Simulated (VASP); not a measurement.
Crystal: PtS2.

```
CELL_PARAMETERS angstrom
3.55262 0.00000 0.00000
-1.77631 3.07666 0.00000
0.00000 0.00000 5.12283
ATOMIC_POSITIONS crystal
Pt 0.00000 0.00000 0.00000
S 0.33333 0.66667 0.23925
S 0.66667 0.33333 0.76075
```

Base run:

| Item | Value |
| --- | --- |
| Program | VASP 6.6.1 |
| Functional | PBE |
| Potentials or basis | VASP PAW PBE potentials, release 64 (Pt, S) |
| Cutoff | 500 eV |
| k mesh | 12 × 12 × 6 |
| Occupations | gaussian, width 0.01 eV |
| Spin | no spin polarisation |

Its results: band gap on the k mesh 0.71 eV (least direct gap 0.97 eV); pressure 3.2 GPa; largest force 0.026 eV/Å.

**Question.** The run is repeated on the same cell with these changes: k mesh from 12 × 12 × 6 to 6 × 6 × 2. What comes out?

**Answer.** Band gap on the k mesh 0.85 eV (least direct gap 1.53 eV); pressure 3.3 GPa; largest force 0.039 eV/Å.

Caveats: some runs use coarse meshes; spin-orbit coupling is left out, which moves the levels of the heavy elements; the cell stands under pressure (at least some runs).

A k mesh can miss the band edges.

Timing: of two timed runs behind this (PBE single point; inputs of 3 atoms), the shorter took 14 s of wall time and the longer 77 s, on one MPI rank of Intel Xeon 8481C. Launch command: `mpirun -np 1 vasp_std > vasp.out`. The hosts were shared, so the times are rough.
